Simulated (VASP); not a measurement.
# TiSi2 (Fddd) in VASP: further runs, part 2 of 2

VASP 6.6.1.

### Step 4. Single point, PBE+U

Input file INCAR:

```
PREC = Accurate
ENCUT = 520
EDIFF = 1E-6
ISMEAR = -1
SIGMA = 0.05
LREAL = False
LASPH = True
NELM = 150
ALGO = Normal
ISIF = 2
LWAVE = False
LCHARG = False
LMAXMIX = 4
LDAU = True
LDAUTYPE = 2
LDAUL = 2 -1
LDAUU = 3 0
LDAUJ = 0 0
LDAUPRINT = 1
GGA = PE
NBANDS = 29
```

Input file KPOINTS:

```
regular mesh
0
Gamma
  7 7 7
```

Input file POSCAR:

```
TiSi2
1.0
    0.0000000000      4.1175163063      4.2628978354
    2.3895119538      0.0000000000      4.2628978354
    2.3895119538      4.1175163063      0.0000000000
Ti Si
2 4
Direct
    0.7500000000      0.7500000000      0.7500000000
    0.5000000000      0.5000000000      0.5000000000
    0.4125656100      0.0874343900      0.4125656100
    0.0874343900      0.4125656100      0.0874343900
    0.1625656100      0.8374343900      0.1625656100
    0.8374343900      0.1625656100      0.8374343900
```

Potentials or basis: VASP PAW PBE potentials, release 64 (Ti_sv, Si).

On the command line:

```bash
cat potpaw_PBE.64/Ti_sv/POTCAR potpaw_PBE.64/Si/POTCAR > POTCAR
mpirun -np 1 vasp_std > vasp.out
```

OUTCAR:

```text
PREC = Accurate
   ENCUT = 520
   EDIFF = 1E-6
   ISMEAR = -1
   LREAL = False
   LASPH = True
   NELM = 150
   ISIF = 2
   GGA = PE

 ion  position               nearest neighbor table
   1  0.750  0.750  0.750-   6 2.55   5 2.55   6 2.55   5 2.55   3 2.74   3 2.74   4 2.74   4 2.74
                             3 2.78   4 2.78
   2  0.500  0.500  0.500-   4 2.55   3 2.55   4 2.55   3 2.55   5 2.74   5 2.74   6 2.74   6 2.74
                             5 2.78   6 2.78
   3  0.413  0.087  0.413-   6 2.52   6 2.52   2 2.55   2 2.55   4 2.68   1 2.74   1 2.74   1 2.78
                             4 2.79   4 2.79
   4  0.087  0.413  0.087-   5 2.52   5 2.52   2 2.55   2 2.55   3 2.68   1 2.74   1 2.74   1 2.78
                             3 2.79   3 2.79
   5  0.163  0.837  0.163-   4 2.52   4 2.52   1 2.55   1 2.55   6 2.68   2 2.74   2 2.74   2 2.78
                             6 2.79   6 2.79
   6  0.837  0.163  0.837-   3 2.52   3 2.52   1 2.55   1 2.55   5 2.68   2 2.74   2 2.74   2 2.78
                             5 2.79   5 2.79

  LATTYP: Found a face centered orthorhombic cell.
 ALAT       =     4.7790239076
 B/A-ratio  =     1.7231620456
 C/A-ratio  =     1.7840035613

  Lattice vectors:

 A1 = (   0.0000000000,   4.1175163063,   4.2628978354)
 A2 = (   2.3895119538,   0.0000000000,   4.2628978354)
 A3 = (   2.3895119538,   4.1175163063,   0.0000000000)

Analysis of symmetry for initial positions (statically):
=====================================================================
 Subroutine PRICEL returns:
 Original cell was already a primitive cell.

 Routine SETGRP: Setting up the symmetry group for a
 face centered orthorhombic supercell.

 Subroutine GETGRP returns: Found  8 space group operations
 (whereof  4 operations were pure point group operations)
 out of a pool of  8 trial point group operations.

The static configuration has the point symmetry D_2 .
 The point group associated with its full space group is D_2h.

Analysis of symmetry for dynamics (positions and initial velocities):
=====================================================================
 Subroutine PRICEL returns:
 Original cell was already a primitive cell.

 Routine SETGRP: Setting up the symmetry group for a
 face centered orthorhombic supercell.

 Subroutine GETGRP returns: Found  8 space group operations
 (whereof  4 operations were pure point group operations)
 out of a pool of  8 trial point group operations.

The dynamic configuration has the point symmetry D_2 .
 The point group associated with its full space group is D_2h.

 Subroutine INISYM returns: Found  8 space group operations
[... 172 lines left out ...]
  o =  0.1889  v =  0.0000  0.0000  0.0000  0.0000  0.0000  0.0000  0.0000 -0.8897  0.0000  0.4565      0.0000  0.0000  0.0000  0.0000  0.0000  0.0000  0.0000  0.0000  0.0000  0.0000
  o =  0.1962  v =  0.0000  0.0000  0.0000  0.0000  0.0000  1.0000  0.0000  0.0000  0.0000  0.0000      0.0000  0.0000  0.0000  0.0000  0.0000  0.0000  0.0000  0.0000  0.0000  0.0000
  o =  0.1962  v =  1.0000  0.0000  0.0000  0.0000  0.0000  0.0000  0.0000  0.0000  0.0000  0.0000      0.0000  0.0000  0.0000  0.0000  0.0000  0.0000  0.0000  0.0000  0.0000  0.0000
  o =  0.1991  v =  0.0000  0.0000  0.0000  0.0000  0.0000  0.0000  1.0000  0.0000  0.0000  0.0000      0.0000  0.0000  0.0000  0.0000  0.0000  0.0000  0.0000  0.0000  0.0000  0.0000
  o =  0.1991  v =  0.0000  1.0000  0.0000  0.0000  0.0000  0.0000  0.0000  0.0000  0.0000  0.0000      0.0000  0.0000  0.0000  0.0000  0.0000  0.0000  0.0000  0.0000  0.0000  0.0000
  o =  0.2378  v =  0.0000  0.0000  0.0000  1.0000  0.0000  0.0000  0.0000  0.0000  0.0000  0.0000      0.0000  0.0000  0.0000  0.0000  0.0000  0.0000  0.0000  0.0000  0.0000  0.0000
  o =  0.2378  v =  0.0000  0.0000  0.0000  0.0000  0.0000  0.0000  0.0000  0.0000  1.0000  0.0000      0.0000  0.0000  0.0000  0.0000  0.0000  0.0000  0.0000  0.0000  0.0000  0.0000

atom =   2  type =  1  l = 2

 onsite density matrix

spin component  1

  0.1962  0.0000  0.0000  0.0000  0.0000
  0.0000  0.1991  0.0000  0.0000  0.0000
  0.0000  0.0000  0.1841  0.0000 -0.0093
  0.0000  0.0000  0.0000  0.2378  0.0000
  0.0000  0.0000 -0.0093  0.0000  0.1707

spin component  2

  0.1962  0.0000  0.0000  0.0000  0.0000
  0.0000  0.1991  0.0000  0.0000  0.0000
  0.0000  0.0000  0.1841  0.0000 -0.0093
  0.0000  0.0000  0.0000  0.2378  0.0000
  0.0000  0.0000 -0.0093  0.0000  0.1707

 occupancies and eigenvectors

  o =  0.1660  v =  0.0000  0.0000 -0.4565  0.0000 -0.8897  0.0000  0.0000  0.0000  0.0000  0.0000      0.0000  0.0000  0.0000  0.0000  0.0000  0.0000  0.0000  0.0000  0.0000  0.0000
  o =  0.1660  v =  0.0000  0.0000  0.0000  0.0000  0.0000  0.0000  0.0000 -0.4565  0.0000 -0.8897      0.0000  0.0000  0.0000  0.0000  0.0000  0.0000  0.0000  0.0000  0.0000  0.0000
  o =  0.1889  v =  0.0000  0.0000 -0.8897  0.0000  0.4565  0.0000  0.0000  0.0000  0.0000  0.0000      0.0000  0.0000  0.0000  0.0000  0.0000  0.0000  0.0000  0.0000  0.0000  0.0000
  o =  0.1889  v =  0.0000  0.0000  0.0000  0.0000  0.0000  0.0000  0.0000 -0.8897  0.0000  0.4565      0.0000  0.0000  0.0000  0.0000  0.0000  0.0000  0.0000  0.0000  0.0000  0.0000
  o =  0.1962  v =  0.0000  0.0000  0.0000  0.0000  0.0000  1.0000  0.0000  0.0000  0.0000  0.0000      0.0000  0.0000  0.0000  0.0000  0.0000  0.0000  0.0000  0.0000  0.0000  0.0000
  o =  0.1962  v =  1.0000  0.0000  0.0000  0.0000  0.0000  0.0000  0.0000  0.0000  0.0000  0.0000      0.0000  0.0000  0.0000  0.0000  0.0000  0.0000  0.0000  0.0000  0.0000  0.0000
  o =  0.1991  v =  0.0000  0.0000  0.0000  0.0000  0.0000  0.0000  1.0000  0.0000  0.0000  0.0000      0.0000  0.0000  0.0000  0.0000  0.0000  0.0000  0.0000  0.0000  0.0000  0.0000
  o =  0.1991  v =  0.0000  1.0000  0.0000  0.0000  0.0000  0.0000  0.0000  0.0000  0.0000  0.0000      0.0000  0.0000  0.0000  0.0000  0.0000  0.0000  0.0000  0.0000  0.0000  0.0000
  o =  0.2378  v =  0.0000  0.0000  0.0000  1.0000  0.0000  0.0000  0.0000  0.0000  0.0000  0.0000      0.0000  0.0000  0.0000  0.0000  0.0000  0.0000  0.0000  0.0000  0.0000  0.0000
  o =  0.2378  v =  0.0000  0.0000  0.0000  0.0000  0.0000  0.0000  0.0000  0.0000  1.0000  0.0000      0.0000  0.0000  0.0000  0.0000  0.0000  0.0000  0.0000  0.0000  0.0000  0.0000

 number of electron      40.0000003 magnetization

 Free energy of the ion-electron system (eV)
  ---------------------------------------------------
  ext. energy  EPLUGINS =         0.00000000
  ---------------------------------------------------
  free energy    TOTEN  =       -35.84678533 eV

  energy without entropy =      -35.82681084  energy(sigma->0) =      -35.83679809

 E-fermi :  10.4159     XC(G=0): -11.7474

 val. band max:       10.4059883777   @ k =  -0.1429   0.1429   0.2857
 cond. band min:      10.4173552559   @ k =  -0.1429   0.1429   0.1429
 fundamental gap:      0.0113668782
 Fermi energy:        10.4158845020

 k-point     1 :       0.0000    0.0000    0.0000
  band No.  band energies     occupation
      1     -46.7082      2.00000
      2     -46.6807      2.00000
      3     -23.0641      2.00000
      4     -23.0394      2.00000
      5     -22.9559      2.00000
      6     -22.9546      2.00000
[... 757 lines left out ...]
     28      14.4199      0.00000
     29      14.4619      0.00000

 [... further k-points ...]

------------------------ aborting loop because EDIFF is reached ----------------------------------------

  FORCE on cell =-STRESS in cart. coord.  units (eV):
  Direction    XX          YY          ZZ          XY          YZ          ZX
  --------------------------------------------------------------------------------------
  -------------------------------------------------------------------------------------
  Total        3.2116500      2.2364403      3.5516514      0.0000000      0.0000000      0.0000000
  in kB       61.3421984     42.7157895     67.8361925      0.0000000      0.0000000      0.0000000
  external PRESSURE =      57.2980601 kB  Pullay stress =       0.0000000 kB

 VOLUME and BASIS-vectors are now :
 -----------------------------------------------------------------------------
  energy-cutoff  :      520.00
  volume of cell :       83.88
      direct lattice vectors                 reciprocal lattice vectors
     0.000000000  4.117516306  4.262897835    -0.209247750  0.121432427  0.117291106
     2.389511954  0.000000000  4.262897835     0.209247750 -0.121432427  0.117291106
     2.389511954  4.117516306  0.000000000     0.209247750  0.121432427 -0.117291106

 POSITION                                       TOTAL-FORCE (eV/Angst)
 -----------------------------------------------------------------------------------
      3.58427      6.17627      6.39435        -0.000000     -0.000000     -0.000000
      2.38951      4.11752      4.26290         0.000000     -0.000000     -0.000000
      1.19476      3.39749      2.13145         0.000000     -0.080285      0.000000
      1.19476      0.72003      2.13145         0.000000      0.080285      0.000000
      2.38951      1.33873      4.26290        -0.000000     -0.080285     -0.000000
      2.38951      6.89630      4.26290        -0.000000      0.080285     -0.000000
 -----------------------------------------------------------------------------------
    total drift:                               -0.000000     -0.000000      0.000000

  FREE ENERGIE OF THE ION-ELECTRON SYSTEM (eV)
  ---------------------------------------------------
  free  energy   TOTEN  =       -35.8467853336 eV

  energy  without entropy=      -35.8268108392  energy(sigma->0) =      -35.83679809
```

Run time: 4.2 min. Hardware: 1 thread of Intel Xeon 8259CL, shared host; peak memory 0.28 GiB.

Results:

```yaml
Free_energy: -35.8468 eV
Pressure: 5.7 GPa
Largest_force: 0.080 eV/Å
Band_gap_on_the_k_mesh: zero (bands 20 and 21 overlap by 1.91 eV)
```

Forces on the atoms (eV/Å):
```
Ti   0.000  0.000  0.000
Ti   0.000  0.000  0.000
Si   0.000 -0.080  0.000
Si   0.000  0.080  0.000
Si   0.000 -0.080  0.000
Si   0.000  0.080  0.000
```

Eigenvalues of the final occupation matrices:
```tsv
site	spin	trace	eigenvalues
site 1 d	1	0.99	0.17 0.19 0.20 0.20 0.24
site 1 d	2	0.99	0.17 0.19 0.20 0.20 0.24
site 2 d	1	0.99	0.17 0.19 0.20 0.20 0.24
site 2 d	2	0.99	0.17 0.19 0.20 0.20 0.24
```

Caveat: the cell stands under pressure; U without spin polarisation on a metal has little footing; the U is typed as a test and isn't derived for this compound.

### Step 5. Overview

| U | gap on the mesh (eV) | pressure (GPa) | largest force (eV/Å) |
| --- | --- | --- | --- |
| Ti d U = 1.0 eV | none | 3.3 | 0.01 |
| Ti d U = 2.0 eV | none | 4.4 | 0.05 |
| Ti d U = 3.0 eV | none | 5.7 | 0.08 |

Alike in all rows: task single point; level PBE+U; potentials or basis VASP PAW PBE potentials, release 64 (Ti_sv, Si); no spin polarisation; cell as given; k mesh 7 × 7 × 7; cutoff (eV) 520; smearing fermi-dirac 0.05 eV.

Caveats: the cell stands under pressure; U without spin polarisation on a metal has little footing; the U is typed as a test and isn't derived for this compound.

Total energies depend on the potentials used, so only differences within one code and one set of settings carry meaning.
